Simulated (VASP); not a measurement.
A run of VASP 6.6.1 is set up as follows.

The input INCAR:

```
PREC = Accurate
ENCUT = 520
EDIFF = 1E-6
ISMEAR = -1
SIGMA = 0.02
LREAL = Auto
LASPH = T
NELM = 80
ALGO = Normal
ISIF = 2
LWAVE = F
LCHARG = F
GGA = PE
IVDW = 12
NBANDS = 63
```

File KPOINTS:

```
regular mesh
0
Gamma
  1 1 1
```

POSCAR

```
H5CF
1.0
    7.8568280000      0.0000000000      0.0000000000
    0.0000000000      7.8568280000      0.0000000000
    0.0000000000      0.0000000000      7.8568280000
C H F
5 25 5
Direct
    0.3643219195      0.0534765984      0.6206189068
    0.0880389407      0.7341053176      0.1573914537
    0.5727408248      0.9333566173      0.1822803428
    0.9409350836      0.3703584168      0.6931014646
    0.9409002402      0.2311767932      0.2337261589
    0.5003334203      0.0270312353      0.6041256100
    0.3172548872     -0.0126916574      0.7340490108
    0.2948516257      0.0082329199      0.5084804057
    0.3448769170      0.1909040359      0.6345529586
    0.1641071150      0.7976870311      0.2554485977
   -0.0226749507      0.6731514535      0.2166648537
    0.1662257503      0.6377683902      0.0940664687
    0.0457546815      0.8286858575      0.0638840168
    0.5737384790      1.0554303776      0.2494297122
    0.5246505168      0.8338904828      0.2672812626
    0.7027304689      0.9022501520      0.1427222856
    0.4908401756      0.9429121002      0.0698060158
    0.9598054096      0.4231867645      0.8211625832
    0.9293572178      0.2317130030      0.7050540502
    1.0514606285      0.3962826775      0.6114506397
    0.8255255596      0.4218611146      0.6342816497
    1.0559044639      0.3093044133      0.2219199048
    0.9664480153      0.1233475983      0.3182984962
    0.9039011473      0.1830749544      0.1081862687
    0.8368782412      0.3077446992      0.2861963369
    0.0946902916      0.6424904742      0.7223301857
    0.5823076306      0.5137085502      0.1819813747
    0.8535168188      0.7529218126      0.7613758807
    0.4061168642      0.5172153619      0.8622597153
    0.6568060971      0.6282474941     -0.1016784023
    0.0373342590      0.7473120099      0.6991157899
    0.5674201210      0.4927228798      0.2993542283
    0.7366858001      0.7667448791      0.8009937719
    0.2956961975      0.5151268797      0.8116205144
    0.5938021413      0.5358257118     -0.0442281129
```

Potentials or basis: VASP PAW PBE potentials, release 64 (C, H, F).

Run with:

```sh
$ cat potpaw_PBE.64/C/POTCAR potpaw_PBE.64/H/POTCAR potpaw_PBE.64/F/POTCAR > POTCAR
$ mpirun -np 1 vasp_gam > vasp.out
```

Q: What does it give for the largest force?

A: 0.360 eV/Å.

Q: Estimate the dispersion energy per atom.

A: -0.023 eV.

Forces in eV/Å, atoms in the order of the input:
```
C    0.010  0.010 -0.009
C   -0.022  0.020  0.018
C   -0.003  0.000 -0.001
C    0.043 -0.105 -0.036
C    0.005 -0.013 -0.024
H   -0.008 -0.002  0.007
H   -0.009  0.018  0.005
H   -0.007 -0.005 -0.005
H    0.003 -0.006  0.020
H   -0.009 -0.004 -0.003
H    0.013  0.010 -0.010
H    0.005 -0.028 -0.002
H    0.007  0.001  0.026
H   -0.009  0.018  0.002
H   -0.003 -0.006  0.010
H    0.008  0.007 -0.005
H   -0.014  0.010 -0.019
H   -0.010 -0.029 -0.034
H   -0.037  0.048  0.006
H   -0.058  0.012  0.041
H   -0.012 -0.012  0.001
H    0.006 -0.004  0.007
H    0.000 -0.011  0.011
H    0.009 -0.007 -0.005
H   -0.002  0.002  0.011
H    0.196  0.088  0.061
H    0.023  0.027 -0.238
H    0.199 -0.008 -0.071
H    0.232  0.095  0.119
H    0.077  0.090 -0.074
F   -0.048 -0.107  0.037
F   -0.010 -0.030  0.219
F   -0.148 -0.040  0.100
F   -0.323 -0.025 -0.157
F   -0.105 -0.012 -0.008
```

Caveat: the k points lie up to 0.80 Å⁻¹ apart.

Run time: the PBE+D3(BJ) single point behind this (35 atoms in its input) took 57 s of wall time on one MPI rank of Intel Xeon 8481C. The host was shared, so the time is rough.
